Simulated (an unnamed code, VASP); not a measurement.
# One calculation of MoOs, two programs

```
CELL_PARAMETERS angstrom
2.78176 0.00000 0.00000
-1.39088 2.40907 0.00000
0.00000 0.00000 4.50706
ATOMIC_POSITIONS crystal
Mo 0.72649 0.36302 0.46677
Os 0.34881 0.69246 0.98297
```

Alike in both runs: task single point; functional LDA; k mesh 9 × 9 × 5; no spin polarisation.

```csv
,VASP,unnamed code
version,VASP 6.6.1,unnamed code
potentials or method,"VASP PAW LDA potentials, release 64 (Mo_sv, Os), cutoff 520 eV","plane waves, PAW"
occupations,"methfessel-paxton of order 1, width 0.05 eV","cold, width 0.05 eV"
valence electrons in the cell,22,30
```

|  | VASP | unnamed code | unnamed code less VASP |
| --- | --- | --- | --- |
| rms of the force components (eV/Å) | 0.332 | 0.330 | -0.0021 |

LDA's correlation is that of Perdew and Zunger in VASP and of Perdew and Wang (1992) in the unnamed code. Atom by atom the forces differ by 0.005 eV/Å (rms over components). VASP's potentials hold 22 valence electrons a cell and the unnamed code's 30, so a difference there can come from the potentials and not from the codes. The unnamed code's warnings: force scf threshold loose.

Spin-orbit coupling is off throughout.
